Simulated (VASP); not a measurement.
Wanted: the native input for a VASP 6.6.1 run.

| Quantity | Value |
| --- | --- |
| Task | single point |
| Functional | PBE |
| Potentials or basis | VASP PAW PBE potentials, release 64 (Ta_pv, O) |
| Cutoff | 600 eV |
| k mesh | 4 × 4 × 4 |
| Occupations | gaussian, width 0.2 eV |
| Spin | no spin polarisation |
| Dipole correction | no |
| Further INCAR settings | ALGO = Normal; EDIFF = 1e-06; NBANDS = 26 |

The structure of TaO4 lies in POSCAR:

```
TaO4
1.0
    2.0517635211      1.1845862235      4.5118963415
   -2.0517635211      1.1845862235      4.5118963415
    0.0000000000     -2.3691724402      4.5118963433
Ta O
1 4
Direct
    0.0000000000      0.0000000000      0.0000000000
    0.5000000000      0.5000000000      0.0000000000
    0.0000000000      0.5000000000      0.5000000000
    0.5000000000      0.0000000000      0.5000000000
    0.5000000000      0.5000000000      0.5000000000
```

The cell was generated, and may not be a known phase.

These files were run (other wordings do the same):

INCAR

```
PREC     = Accurate       # precision mode
ENCUT    = 600            # plane-wave cutoff, eV
EDIFF    = 1E-6           # SCF threshold, eV
ISMEAR   = 0              # smearing method
SIGMA    = 0.2            # smearing width, eV
LREAL    = F              # projectors in reciprocal space
LASPH    = T              # aspherical terms in the spheres
NELM     = 120            # most SCF steps
ALGO     = Normal         # electronic algorithm
ISIF     = 2              # what is computed and relaxed
LWAVE    = F              # write WAVECAR
LCHARG   = F              # write CHGCAR
GGA      = PE             # functional
NBANDS   = 26             # bands
GGA_COMPAT= F
```

KPOINTS

```
regular mesh
0
Gamma
  4 4 4
```

Potentials or basis: VASP PAW PBE potentials, release 64 (Ta_pv, O).

Launch:

```sh
$ cat potpaw_PBE.64/Ta_pv/POTCAR potpaw_PBE.64/O/POTCAR > POTCAR
$ mpirun -np 1 vasp_std > vasp.out
```

Results of the run:

- Pressure: 0.2 GPa
- Band gap on the k mesh: zero (an odd number of electrons rules out a gap without spin polarisation)

Caveat: the k points lie up to 0.46 Å⁻¹ apart, too coarse for converged energies and pressures of a metal; spin-orbit coupling is left out, which moves the levels of the heavy elements; an odd number of electrons without spin polarisation forces a metal; a magnetic or distorted state may lie lower.

It took 100 s on 1 thread of Intel(R) Xeon(R) Processor (Emerald Rapids), on a shared host, peak memory 0.26 GiB.
